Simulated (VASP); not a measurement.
# W8C9F2 in VASP: a series of runs

Runs on W8C9F2. Level: PBE. Tasks: single point.

Everything below comes from runs of VASP 6.6.1. Logs are shortened: lines on timing, memory, paths and dates and some standing lists are left out, and cuts for length are marked.

## 1. The cell of the first run

The cell holds a slab with vacuum, 19 atoms: a = 5.787 Å, b = 5.787 Å, c = 17.247 Å, α = 90.00°, β = 90.00°, γ = 120.00°.

## 2. Single point, PBE

INCAR reads:

```
SYSTEM = W8C9F2
ALGO = Normal
EDIFF = 1E-6
ENCUT = 520
GGA = PE
ISIF = 2
ISMEAR = -1
LASPH = .True.
LCHARG = .True.
LELF = .True.
LREAL = Auto
LVHAR = .True.
LWAVE = .False.
NBANDS = 96
NELM = 60
PREC = Accurate
SIGMA = 0.1
```

KPOINTS reads:

```
k-points
0
Gamma
  2 2 1
  0 0 0
```

POSCAR reads:

```
W8C9F2
1.0
    5.7868000000      0.0000000000      0.0000000000
   -2.8934000000      5.0115160000      0.0000000000
    0.0000000000      0.0000000000     17.2472500000
W C F
8 9 2
Direct
    0.0000000000      0.0000000000      0.0579802577
    0.0038477131     -0.0069240525      0.2300946528
    0.0000041903      0.5000083807      0.0579802577
   -0.0003145122      0.4937029035      0.2303961501
    0.5000000000      0.0000000000      0.0579802577
    0.4928252057     -0.0035318654      0.2234037310
    0.5000041903      0.5000083807      0.0579802577
    0.4939120555      0.4909691997      0.2324834394
    0.3178481975      0.1692900911      0.1347113308
    0.3396567560      0.1539454329      0.2872457928
    0.3323260467      0.6524173524      0.1387931409
    0.3311131135      0.6830667606      0.2949397730
    0.8274018962      0.1678334460      0.1383640870
    0.8084233779      0.1400374657      0.3000420357
    0.8452784066      0.6734489125      0.1423821189
    0.8241520559      0.6644097315      0.2959138413
    0.8927312959      0.2532167911      0.3729116236
    0.7777307382      0.3158126204      0.4349794895
    1.1066968660      0.2779198949      0.4135557843
```

Potentials or basis: VASP PAW PBE potentials, release 64 (W_sv, C, F).

On the command line:

```bash
cat potpaw_PBE.64/W_sv/POTCAR potpaw_PBE.64/C/POTCAR potpaw_PBE.64/F/POTCAR > POTCAR
mpirun -np 1 vasp_std > vasp.out
```

OUTCAR:

```text
SYSTEM = W8C9F2
   EDIFF = 1E-6
   ENCUT = 520
   GGA = PE
   ISIF = 2
   ISMEAR = -1
   LASPH = .True.
   LREAL = Auto
   NELM = 60
   PREC = Accurate

 ion  position               nearest neighbor table
   1  0.000  0.000  0.058-   9 2.07  15 2.19  13 2.20   3 2.89   7 2.89   5 2.89   5 2.89   7 2.89
                             3 2.89   2 2.97
   2  0.004  0.993  0.230-  10 1.95  16 2.00  14 2.10  15 2.20   9 2.28  13 2.37   6 2.82   8 2.86
                             4 2.88   4 2.91   8 2.93   1 2.97   6 2.97
   3  0.000  0.500  0.058-  13 2.17  11 2.17  15 2.20   1 2.89   5 2.89   7 2.89   7 2.89   5 2.89
                             1 2.89   4 2.97
   4  1.000  0.494  0.230-  12 2.00  16 2.07  14 2.14  15 2.26  13 2.28  11 2.30  17 2.74   8 2.87
                             2 2.88   6 2.88   6 2.91   2 2.91   8 2.92   3 2.97
   5  0.500  0.000  0.058-  13 2.15   9 2.20  11 2.23   6 2.85   7 2.89   3 2.89   1 2.89   1 2.89
                             3 2.89   7 2.89
   6  0.493  0.996  0.223-  10 1.91  12 2.00  14 2.06  13 2.23  11 2.26   9 2.32   2 2.82   5 2.85
                             8 2.86   4 2.88   4 2.91   8 2.93   2 2.97
   7  0.500  0.500  0.058-   9 2.12  11 2.13  15 2.26   5 2.89   1 2.89   3 2.89   3 2.89   1 2.89
                             5 2.89   8 3.01
   8  0.494  0.491  0.232-  10 1.94  16 1.98  12 2.08  11 2.29   9 2.33  15 2.35   2 2.86   6 2.86
                             4 2.87   4 2.92   2 2.93   6 2.93   7 3.01
   9  0.318  0.169  0.135-   1 2.07   7 2.12   5 2.20   2 2.28   6 2.32   8 2.33
  10  0.340  0.154  0.287-   6 1.91   8 1.94   2 1.95
  11  0.332  0.652  0.139-   7 2.13   3 2.17   5 2.23   6 2.26   8 2.29   4 2.30
  12  0.331  0.683  0.295-   6 2.00   4 2.00   8 2.08
  13  0.827  0.168  0.138-   5 2.15   3 2.17   1 2.20   6 2.23   4 2.28   2 2.37
  14  0.808  0.140  0.300-  17 1.39   6 2.06   2 2.10   4 2.14
  15  0.845  0.673  0.142-   1 2.19   3 2.20   2 2.20   7 2.26   4 2.26   8 2.35
  16  0.824  0.664  0.296-   8 1.98   2 2.00   4 2.07
  17  0.893  0.253  0.373-  19 1.37  14 1.39  18 1.40   4 2.74
  18  0.778  0.316  0.435-  17 1.40
  19  0.107  0.278  0.414-  17 1.37

  LATTYP: Found a hexagonal cell.
 ALAT       =     5.7868000000
 C/A-ratio  =     2.9804468791

  Lattice vectors:

 A1 = (   5.7868000000,   0.0000000000,   0.0000000000)
 A2 = (  -2.8934000000,   5.0115160000,   0.0000000000)
 A3 = (   0.0000000000,   0.0000000000,  17.2472500000)

Analysis of symmetry for initial positions (statically):
=====================================================================
 Subroutine PRICEL returns:
 Original cell was already a primitive cell.

 Routine SETGRP: Setting up the symmetry group for a
 hexagonal supercell.

 Subroutine GETGRP returns: Found  1 space group operations
 (whereof  1 operations were pure point group operations)
 out of a pool of 24 trial point group operations.

The static configuration has the point symmetry C_1 .

Analysis of symmetry for dynamics (positions and initial velocities):
=====================================================================
 Subroutine PRICEL returns:
 Original cell was already a primitive cell.

 Routine SETGRP: Setting up the symmetry group for a
 hexagonal supercell.

 Subroutine GETGRP returns: Found  1 space group operations
 (whereof  1 operations were pure point group operations)
 out of a pool of 24 trial point group operations.

The dynamic configuration has the point symmetry C_1 .

 Subroutine INISYM returns: Found  1 space group operations
 (whereof  1 operations are pure point group operations),
 and found     1 'primitive' translations

----------------------------------------------------------------------------------------

                                     Primitive cell

  volume of cell :     500.1813

  direct lattice vectors                    reciprocal lattice vectors
     5.786800000  0.000000000  0.000000000     0.172807078  0.099770209  0.000000000
    -2.893400000  5.011516000  0.000000000     0.000000000  0.199540419  0.000000000
     0.000000000  0.000000000 17.247250000     0.000000000  0.000000000  0.057980258

  length of vectors
     5.786800000  5.786800167 17.247250000     0.199540424  0.199540419  0.057980258

  position of ions in fractional coordinates (direct lattice)
     0.000000000  0.000000000  0.057980258
     0.003847713  0.993075948  0.230094653
     0.000004190  0.500008381  0.057980258
     0.999685488  0.493702904  0.230396150
     0.500000000  0.000000000  0.057980258
     0.492825206  0.996468135  0.223403731
[... 11 lines left out ...]
     0.777730738  0.315812620  0.434979490
     0.106696866  0.277919895  0.413555784

  ion indices of the primitive-cell ions
   primitive index   ion index
                 1           1
                 2           2
                 3           3
                 4           4
                 5           5
                 6           6
[... 11 lines left out ...]
                18          18
                19          19

----------------------------------------------------------------------------------------

 KPOINTS: k-points

Automatic generation of k-mesh.
 Grid dimensions read from file:
 generate k-points for:    2    2    1

 Generating k-lattice:

  Cartesian coordinates                     Fractional coordinates (reciprocal lattice)
     0.086403539  0.049885105  0.000000000     0.500000000  0.000000000  0.000000000
     0.000000000  0.099770209  0.000000000     0.000000000  0.500000000  0.000000000
     0.000000000  0.000000000  0.057980258     0.000000000  0.000000000  1.000000000

  Length of vectors
     0.099770212  0.099770209  0.057980258

  Shift w.r.t. Gamma in fractional coordinates (k-lattice)
     0.000000000  0.000000000  0.000000000

 Subroutine IBZKPT returns following result:
 ===========================================

 Found      4 irreducible k-points:

 Following reciprocal coordinates:
            Coordinates               Weight
  0.000000  0.000000  0.000000      1.000000
  0.500000 -0.000000  0.000000      1.000000
  0.000000  0.500000  0.000000      1.000000
  0.500000  0.500000  0.000000      1.000000
   k-points           NKPTS =      4   k-points in BZ     NKDIM =      4   number of bands    NBANDS=     96
   number of dos      NEDOS =    301   number of ions     NIONS =     19
   total plane-waves  NPLWV = 294912
   dimension x,y,z NGX =    48 NGY =   48 NGZ =  128
   dimension x,y,z NGXF=    96 NGYF=   96 NGZF=  256
   ions per type =               8   9   2
   NGX,Y,Z   is equivalent  to a cutoff of  13.79, 13.79, 12.34 a.u.
   NGXF,Y,Z  is equivalent  to a cutoff of  27.58, 27.58, 24.68 a.u.
 SYSTEM =  W8C9F2
   PREC   = accura    normal or accurate (medium, high low for compatibility)
   ISTART =      0    job   : 0-new  1-cont  2-samecut
   ICHARG =      2    charge: 1-file 2-atom 10-const
   ISPIN  =      1    spin polarized calculation?
   LNONCOLLINEAR =      F non collinear calculations
   LSORBIT =      F    spin-orbit coupling
   LASPH  =      T    aspherical Exc in radial PAW
   ENCUT  =  520.0 eV  38.22 Ry    6.18 a.u.  10.76 10.76 32.07*2*pi/ulx,y,z
   NELM   =     60;   NELMIN=  2; NELMDL= -5     # of ELM steps
   EDIFF  = 0.1E-05   stopping-criterion for ELM
   LREAL  =      T    real-space projection
   EDIFFG = 0.1E-04   stopping-criterion for IOM
   NSW    =      0    number of steps for IOM
   IBRION =     -1    ionic relax: 0-MD 1-quasi-New 2-CG
   NFREE  =      0    steps in history (QN), initial steepest desc. (CG)
   ISIF   =      2    stress and relaxation
   ISYM   =      2    0-nonsym 1-usesym 2-fastsym
   POTIM  = 0.5000    time-step for ionic-motion
   TEBEG  =    0.0;   TEEND  =   0.0 temperature during run
   PSTRESS=    0.0 pullay stress
   NELECT =     162.0000    total number of electrons
   NUPDOWN=      -1.0000    fix difference up-down
   EMIN   =  10.00;   EMAX   =-10.00  energy-range for DOS
   EFERMI =   0.00;   METHOD = LEGACY
   ISMEAR =    -1;   SIGMA  =   0.10  broadening in eV -4-tet -1-fermi 0-gaus
   EFERMI_NEDOS =   21; number of points for ismear=-14 and -15
   IALGO  =     38    algorithm
   IMIX   =      4    mixing-type and parameters
     AMIX     =   0.40;   BMIX     =  1.00
     AMIX_MAG =   1.60;   BMIX_MAG =  1.00
  volume/ion in A,a.u.               =      26.33       177.65
  Fermi-wavevector in a.u.,A,eV,Ry     =   1.124270  2.124563 17.197538  1.263983
  Thomas-Fermi vector in A             =   2.260941
   LORBIT       =      0    0 simple, 1 ext, 2 COOP (PROOUT), +10 PAW based schemes
   GGA     = PE    functional components
   LHFCALC =     F    Hartree Fock is set to
   AEXX    =    0.0000 exact exchange contribution
   IVDW    =     0    specifies the selected vdW correction
   LEPSILON=     F    determine dielectric tensor
   LRPA    =     F    only Hartree local field effects (RPA)
 non-spin polarized calculation
  energy-cutoff  :      520.00
  volume of cell :      500.18
 maximum number of plane-waves:     13488
 NGX is ok and might be reduce to    48

 number of electron     161.9999996 magnetization

 Free energy of the ion-electron system (eV)
  ---------------------------------------------------
  ext. energy  EPLUGINS =         0.00000000
  ---------------------------------------------------
  free energy    TOTEN  =      -179.72111381 eV

  energy without entropy =     -179.56608816  energy(sigma->0) =     -179.64360099

 E-fermi :   0.7006     XC(G=0):  -6.3575

 val. band max:        0.4112703744   @ k =   0.0000   0.5000   0.0000
 cond. band min:       0.7571445003   @ k =   0.0000   0.0000   0.0000
 fundamental gap:      0.3458741259
 Fermi energy:         0.7006359987

 k-point     1 :       0.0000    0.0000    0.0000
  band No.  band energies     occupation
      1     -73.4875      2.00000
      2     -73.4382      2.00000
      3     -73.4263      2.00000
      4     -73.4047      2.00000
      5     -73.3405      2.00000
      6     -73.2203      2.00000
[... 85 lines left out ...]
     92       3.5361      0.00000
     93       3.7268      0.00000

 k-point     2 :       0.5000   -0.0000    0.0000
  band No.  band energies     occupation
      1     -73.4685      2.00000
      2     -73.4472      2.00000
      3     -73.4336      2.00000
      4     -73.4075      2.00000
      5     -73.3366      2.00000
      6     -73.2121      2.00000
[... 85 lines left out ...]
     92       2.5397      0.00000
     93       3.2499      0.00000

 k-point     3 :       0.0000    0.5000    0.0000
  band No.  band energies     occupation
      1     -73.4683      2.00000
      2     -73.4480      2.00000
      3     -73.4329      2.00000
      4     -73.4076      2.00000
      5     -73.3367      2.00000
      6     -73.2089      2.00000
[... 85 lines left out ...]
     92       2.6271      0.00000
     93       3.2037      0.00000

 k-point     4 :       0.5000    0.5000    0.0000
  band No.  band energies     occupation
      1     -73.4648      2.00000
      2     -73.4559      2.00000
      3     -73.4263      2.00000
      4     -73.4098      2.00000
      5     -73.3357      2.00000
      6     -73.2219      2.00000
[... 85 lines left out ...]
     92       2.6457      0.00000
     93       3.0850      0.00000
 [bands above 93 left out]

------------------------ aborting loop because EDIFF is reached ----------------------------------------

  FORCE on cell =-STRESS in cart. coord.  units (eV):
  Direction    XX          YY          ZZ          XY          YZ          ZX
  --------------------------------------------------------------------------------------
  -------------------------------------------------------------------------------------
  Total        8.8628671      8.0926983    -12.8056706     -0.0592153     -0.7595611      0.2786351
  in kB       28.3894753     25.9224759    -41.0190367     -0.1896782     -2.4330209      0.8925219
  external PRESSURE =       4.4309715 kB  Pullay stress =       0.0000000 kB

 VOLUME and BASIS-vectors are now :
 -----------------------------------------------------------------------------
  energy-cutoff  :      520.00
  volume of cell :      500.18
      direct lattice vectors                 reciprocal lattice vectors
     5.786800000  0.000000000  0.000000000     0.172807078  0.099770209  0.000000000
    -2.893400000  5.011516000  0.000000000     0.000000000  0.199540419  0.000000000
     0.000000000  0.000000000 17.247250000     0.000000000  0.000000000  0.057980258

 POSITION                                       TOTAL-FORCE (eV/Angst)
 -----------------------------------------------------------------------------------
      0.00000      0.00000      1.00000        -0.453198     -0.311410      1.382596
     -2.85110      4.97682      3.96850        -1.668442     -0.032296     -1.687140
     -1.44670      2.50580      1.00000        -0.169851     -0.105192      1.884918
      4.35650      2.47420      3.97370        -0.477771      0.470321     -1.005614
      2.89340      0.00000      1.00000        -0.014829     -0.134082      0.941009
     -0.03130      4.99382      3.85310         1.274972     -1.000297     -0.213316
[... 11 lines left out ...]
      3.58680      1.58270      7.50220        -0.614295     -0.532135     -2.479491
     -0.18670      1.39280      7.13270         0.033576     -0.404807     -1.507712
 -----------------------------------------------------------------------------------
    total drift:                               -0.003493      0.002996     -0.010494

  FREE ENERGIE OF THE ION-ELECTRON SYSTEM (eV)
  ---------------------------------------------------
  free  energy   TOTEN  =      -179.7211138105 eV

  energy  without entropy=     -179.5660881625  energy(sigma->0) =     -179.64360099
```

It took 6 min on 1 thread of Intel Xeon 6975P-C (Granite Rapids), shared host; peak memory 0.66 GiB.

Results:

```yaml
Free_energy: -179.7211 eV
Largest_force: 3.120 eV/Å
Band_gap_on_the_k_mesh: zero (bands 81 and 82 overlap by 0.65 eV)
```

Forces in eV/Å, atoms in the order of the input:
```
W   -0.453 -0.311  1.383
W   -1.668 -0.032 -1.687
W   -0.170 -0.105  1.885
W   -0.478  0.470 -1.006
W   -0.015 -0.134  0.941
W    1.275 -1.000 -0.213
W    0.093  0.150  1.455
W   -0.337  1.898 -2.453
C    1.272 -0.038 -0.495
C   -0.764 -0.021  2.714
C   -0.575  0.524 -1.102
C    0.848 -0.721 -0.254
C    0.551 -0.062 -0.765
C    0.552  0.865  2.121
C   -0.383 -0.722 -1.507
C    0.402  0.061  0.300
C    0.430  0.117  2.670
F   -0.614 -0.532 -2.479
F    0.034 -0.405 -1.508
```

Levels at points of the mesh, in eV from the Fermi level:
```tsv
k point	band 80	band 81	band 82	band 83	band 84	band 85
(0.00, 0.00, 0.00)	0.16	0.18	0.23	0.66	1.08	1.30
(0.50, 0.00, 0.00)	-0.91	-0.51	-0.43	0.47	0.89	0.98
(0.00, 0.50, 0.00)	-0.74	-0.63	-0.29	0.44	0.90	1.05
(0.50, 0.50, 0.00)	-0.89	-0.48	-0.47	0.38	0.89	1.02
```

Caveat: the k points lie up to 0.63 Å⁻¹ apart, too coarse for converged energies and pressures of a metal; the atoms stand as in a frame of molecular dynamics; there is no dipole correction, which matters where the two faces differ; spin-orbit coupling is left out, which moves the levels of the heavy elements.

## 3. Single point, PBE

INCAR reads:

```
SYSTEM = W8C9F2
PREC = Accurate
ENCUT = 520
EDIFF = 1E-7
ISMEAR = -1
SIGMA = 0.1
LREAL = Auto
LASPH = .TRUE.
NELM = 80
ALGO = Normal
ISIF = 2
LWAVE = .FALSE.
LCHARG = .TRUE.
GGA = PE
LELF = .TRUE.
LVHAR = .TRUE.
NBANDS = 96
```

KPOINTS reads:

```
regular mesh
0
G
  2 2 1
  0 0 0
```

POSCAR reads:

```
W8C9F2
1.0
    5.7868000000      0.0000000000      0.0000000000
   -2.8934000000      5.0115160000      0.0000000000
    0.0000000000      0.0000000000     17.2472500000
W C F
8 9 2
Direct
    0.0000000000      0.0000000000      0.0579802577
   -0.0054126623     -0.0156639229      0.2286857325
    0.0000041903      0.5000083807      0.0579802577
    0.0091755508      0.4909093376      0.2200118860
    0.5000000000      0.0000000000      0.0579802577
    0.5012786077      0.0139279212      0.2375567119
    0.5000041903      0.5000083807      0.0579802577
    0.5251916102      0.5129186458      0.2289176535
    0.3110042968      0.1816615970      0.1280320051
    0.3138013897      0.1590536676      0.2940236849
    0.3329207812      0.6682608616      0.1410195828
    0.3204656374      0.6671633893      0.3001464002
    0.8201639907      0.1625855330      0.1304729740
    0.8675542275      0.1604903586      0.2976764412
    0.8572137480      0.6762025702      0.1356969952
    0.8365746331      0.6601196125      0.2925393903
    0.9763436678      0.3044188625      0.3719491513
    0.8509325287      0.3896026671      0.4147269855
    1.1168074308      0.2348590726      0.4302309064
```

Potentials or basis: VASP PAW PBE potentials, release 64 (W_sv, C, F).

On the command line:

```bash
cat potpaw_PBE.64/W_sv/POTCAR potpaw_PBE.64/C/POTCAR potpaw_PBE.64/F/POTCAR > POTCAR
mpirun -np 1 vasp_std > vasp.out
```

It took 9.9 min on 1 thread of Intel Xeon 6975P-C (Granite Rapids), shared host; peak memory 0.64 GiB.

Results (log left out):

```yaml
Free_energy: -178.1357 eV
Largest_force: 4.721 eV/Å
Band_gap_on_the_k_mesh: zero (bands 81 and 82 overlap by 0.62 eV)
```

Forces on the atoms (eV/Å):
```
W   -0.723 -0.290 -0.557
W    1.561  1.515 -2.910
W    0.418  0.211 -0.317
W   -1.151  1.297  2.102
W   -0.588 -0.193  0.924
W    1.089 -2.402 -1.946
W   -0.226  0.875  0.143
W   -3.635 -2.202 -0.505
C    2.549 -0.447  1.860
C    0.971  0.791  0.374
C    0.705  0.569 -1.267
C    1.202 -0.340 -0.900
C    0.579  0.240  1.237
C   -1.439  1.949  4.052
C   -1.418 -0.915 -0.566
C    1.066  0.264  0.459
C    1.284 -2.242  0.082
F   -0.880  0.623  0.329
F   -1.366  0.697 -2.596
```

Levels at points of the mesh, in eV from the Fermi level:
```csv
k point,band 79,band 80,band 81,band 82,band 83,band 84,band 85,band 86
"(0.00, 0.00, 0.00)",0.12,0.15,0.24,0.43,0.48,0.95,1.36,1.82
"(0.50, 0.00, 0.00)",-1.00,-0.75,-0.29,-0.20,0.16,0.95,1.04,1.16
"(0.00, 0.50, 0.00)",-1.00,-0.93,-0.52,-0.32,0.70,0.96,1.08,1.29
"(0.50, 0.50, 0.00)",-0.94,-0.65,-0.57,-0.39,0.38,1.03,1.17,1.24
```

Caveat: the k points lie up to 0.63 Å⁻¹ apart, too coarse for converged energies and pressures of a metal; the atoms stand as in a frame of molecular dynamics; there is no dipole correction, which matters where the two faces differ; spin-orbit coupling is left out, which moves the levels of the heavy elements.

[end of part 1 of 2]

The gap in the log of VASP goes by the Fermi energy; the results here count the filled bands.